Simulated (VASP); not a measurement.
AlGaAs2, 4 atoms in the cell. Symmetry: P-4m2, No. 115, tetragonal system. Conventional cell: a = 4.094 Å, b = 4.094 Å, c = 5.773 Å, α = 90.00°, β = 90.00°, γ = 90.00°. Al (site symmetry -4m2) has 4 As at 2.50 Å within 3.3 Å. As (site symmetry 2mm) has 2 Al at 2.50 Å and 2 Ga at 2.51 Å within 3.3 Å. Within 3.3 Å of Ga (site symmetry -4m2) lie 4 As at 2.51 Å.  This cell differs from its parent crystal: volume changed by +6%.

| Property | Result |
| --- | --- |
| Program | VASP 6.6.1 |
| Task | single point |
| Functional | r2SCAN |
| Potentials or basis | VASP PAW PBE potentials, release 64 (Al, As, Ga_d) |
| Cutoff | 520 eV |
| k mesh | 6 × 6 × 4 |
| Occupations | gaussian, width 0.01 eV |
| Spin | no spin polarisation |
| Dipole correction | no |
| Further INCAR settings | ALGO = Normal; EDIFF = 1e-06; NBANDS = 21 |

Potentials or basis: VASP PAW PBE potentials, release 64 (Al, As, Ga_d).

Command:

```console
$ cat potpaw_PBE.64/Al/POTCAR potpaw_PBE.64/As/POTCAR potpaw_PBE.64/Ga_d/POTCAR > POTCAR
$ cp INCAR.step1 INCAR
$ mpirun -np 1 vasp_std > vasp.out
$ cp INCAR.step2 INCAR
$ mpirun -np 1 vasp_std > vasp.out
```

Hardware: 1 thread of AMD EPYC 9R45 96-Core Processor (Zen 5), on a shared host.

Task: Estimate the wall time of this run.

Result: It took 2 min on 1 thread of AMD EPYC 9R45 96-Core Processor (Zen 5) (shared host), peak memory 0.21 GiB. Counts: k points 30.
